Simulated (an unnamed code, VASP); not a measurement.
**Two plane-wave programs on Sb**

```
CELL_PARAMETERS angstrom
2.16082 1.24755 3.67837
-2.16082 1.24755 3.67837
0.00000 -2.49510 3.67837
ATOMIC_POSITIONS crystal
Sb 0.23644 0.23644 0.23644
Sb 0.76356 0.76356 0.76356
```

Alike in both runs: functional PBE; dispersion D3(BJ); k mesh 18 × 18 × 18; occupations gaussian, width 0.03 eV; no spin polarisation.

The unnamed code relaxed the structure, and its values are those at the end. VASP's run is a single point on that final structure, the one shown.

|  | VASP | unnamed code |
| --- | --- | --- |
| version | VASP 6.6.1 | unnamed code |
| potentials or method | VASP PAW PBE potentials, release 64 (Sb) | scalar-relativistic, plane waves, PAW |
| plane-wave cutoff (eV) | 500 | 420 |
| valence electrons in the cell | 10 | 30 |

VASP gave:

* gap on the k mesh at the Fermi level (eV): none
* pressure (GPa): 0.1
* rms of the force components (eV/Å): 0.021

Question: Estimate the unnamed code's values.

Answer: gap on the k mesh at the Fermi level (eV): none; pressure (GPa): 0.0; rms of the force components (eV/Å): 0.001.

A gap of «none» marks a metal or a gap that the smearing closes. VASP's potentials hold 10 valence electrons a cell and the unnamed code's 30, so a difference there can come from the potentials and not from the codes.

Neither program's run includes spin-orbit coupling.

Run times:

|  | unnamed code | VASP |
| --- | --- | --- |
| wall time | 180 s | not given |
| run on | 1 thread | 1 core |
| processor | Intel Xeon at 2.7 GHz | AMD EPYC 7R13 |
| launch command | `dft run input.yaml --threads 1 --pin off --max-ram 3072MiB --backend cpu --events-out ev --progress --plain --runs-dir out` | `mpirun -np 1 vasp_std > vasp.out` |

Each run was timed once on a host shared with other jobs, which can slow it. The unnamed code's time covers its whole relaxation, of 6 steps. The unnamed code was a development build. These times show the scale of the cost.
